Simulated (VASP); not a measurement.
## Si5CN8: relaxation of cell and atoms with PBE

Si5CN8:

```xyz
14
Lattice="7.4836 0.0000 0.0000 0.0000 2.8590 0.0000 -3.7418 0.0000 6.4810" Properties=species:S:1:pos:R:3 pbc="T T T"
Si    1.3574    1.4295    5.3464
Si    5.3089    0.0000    1.4976
Si    3.5321    0.0000    3.8488
Si    0.2096    1.4295    2.6322
Si    2.3843    0.0000    1.1345
C    -1.5671    1.4295    4.9833
N     0.0000    1.4295    4.3206
N     3.7418    0.0000    2.1603
N     2.7370    1.4295    4.3413
N     1.3864    0.0000    6.2813
N    -2.3912    0.0000    4.5409
N     6.1330    1.4295    1.9400
N     1.0048    0.0000    2.1397
N     2.3554    1.4295    0.1996
```

```
Program                : VASP 6.6.1
Task                   : relaxation of cell and atoms
Functional             : PBE
Potentials or basis    : VASP PAW PBE potentials, release 64 (Si, C, N)
Cutoff                 : 600 eV
k mesh                 : 4 × 8 × 4
Occupations            : fermi-dirac, width 0.02 eV
Spin                   : no spin polarisation
Dipole correction      : no
Further INCAR settings : ALGO = Normal; EDIFF = 1e-07; IBRION = 2; EDIFFG = -0.005; NSW = 80; ISIF = 3
```

* Energy gained by relaxing: 106.1 meV/atom
* Ionic steps: 34
* Pressure after relaxing: 0.0 GPa
* Band gap on the k mesh: 1.90 eV (least direct gap 2.24 eV)

Forces on the atoms (eV/Å):
```
Si   0.000  0.000 -0.002
Si   0.000  0.000  0.000
Si  -0.001  0.000  0.001
Si  -0.001  0.000 -0.001
Si   0.001  0.000 -0.001
C    0.000  0.000 -0.002
N   -0.002  0.000  0.002
N    0.000  0.000  0.001
N    0.000  0.000  0.001
N    0.000  0.000  0.000
N    0.001  0.000  0.001
N    0.001  0.000  0.001
N    0.002  0.000 -0.001
N   -0.001  0.000 -0.001
```

The path:
```
step  energy change (eV)  largest force (eV/Å)  pressure (GPa)  volume (Å³)
   1              0.0000                4.5538            4.16       138.66
   2             -0.6858                3.7645           -7.70       143.88
   3             -1.0525                2.4421           -5.26       141.96
   4             -1.0715                3.3936            3.00       137.68
   5             -1.4057                1.1279           -1.74       139.65
   6             -1.3985                1.3526            1.50       137.86
   7             -1.4601                0.2982           -0.30       138.77
   8             -1.4693                0.2796            0.61       138.30
   9             -1.4698                0.1770            0.43       138.39
  10             -1.4739                0.1430           -0.04       138.64
  11             -1.4741                0.1891           -0.14       138.70
  12             -1.4770                0.1253           -0.21       138.76
  13             -1.4772                0.1451           -0.23       138.78
  14             -1.4799                0.1010            0.07       138.63
  15             -1.4803                0.1272            0.24       138.55
  16             -1.4825                0.0994            0.03       138.65
  17             -1.4827                0.1176           -0.07       138.69
  18             -1.4844                0.0651           -0.10       138.72
  19             -1.4844                0.0887           -0.10       138.72
  20             -1.4852                0.0757            0.08       138.63
  21             -1.4852                0.0641            0.06       138.64
  22             -1.4856                0.0384            0.02       138.66
  23             -1.4856                0.0400            0.02       138.66
  24             -1.4857                0.0270           -0.03       138.69
  25             -1.4857                0.0245           -0.02       138.69
  26             -1.4858                0.0178           -0.01       138.68
  27             -1.4858                0.0264           -0.01       138.68
  28             -1.4858                0.0156            0.00       138.67
  29             -1.4858                0.0182            0.00       138.67
  30             -1.4859                0.0080            0.00       138.66
  31             -1.4859                0.0078            0.00       138.66
  32             -1.4859                0.0050            0.00       138.66
  33             -1.4859                0.0065            0.01       138.66
  34             -1.4859                0.0026            0.00       138.66
```

Final structure:
```xyz
14
Lattice="7.4731 0.0000 0.0321 0.0000 2.8694 0.0000 -3.7084 0.0000 6.4505" Properties=species:S:1:pos:R:3 pbc="T T T"
Si    1.3333    1.4347    5.3582
Si    5.2837    0.0000    1.5316
Si    3.6288    0.0000    3.9230
Si    0.1825    1.4347    2.6397
Si    2.3792    0.0000    1.0343
C    -1.4241    1.4347    5.0020
N    -0.1139    1.4347    4.3694
N     3.6966    0.0000    2.1704
N     2.7787    1.4347    4.4023
N     1.3481    0.0000    6.2833
N    -2.2183    0.0000    4.5789
N     6.1162    1.4347    1.9431
N     1.0069    0.0000    2.1246
N     2.3553    1.4347    0.0176
```

Levels at points of the mesh, in eV from the valence-band top:
| k point | band 30 | band 31 | band 32 | band 33 | band 34 | band 35 |
| --- | --- | --- | --- | --- | --- | --- |
| (0.00, 0.00, 0.00) | -0.59 | -0.35 | -0.34 | 1.90 | 4.34 | 4.49 |
| (0.50, 0.00, 0.00) | -0.93 | -0.43 | -0.41 | 2.12 | 4.48 | 4.69 |
| (0.50, 0.00, 0.50) | -0.60 | -0.46 | -0.40 | 2.11 | 4.42 | 4.70 |
| (0.00, 0.00, 0.50) | -0.63 | -0.51 | -0.36 | 1.97 | 4.49 | 4.53 |
| (0.00, 0.50, 0.00) | -1.69 | -1.64 | -1.01 | 3.68 | 4.23 | 4.50 |
| (0.50, 0.50, 0.00) | -1.62 | -1.39 | -0.80 | 3.93 | 4.31 | 4.89 |
| (0.50, 0.50, 0.50) | -1.30 | -1.29 | -1.04 | 3.45 | 4.68 | 5.07 |
| (0.00, 0.50, 0.50) | -1.54 | -1.24 | -0.76 | 3.92 | 4.35 | 5.02 |

Wall time 40 min on 1 thread of Intel(R) Xeon(R) 6975P-C (Granite Rapids) (shared host), peak memory 0.46 GiB.

A k mesh can miss the band edges.
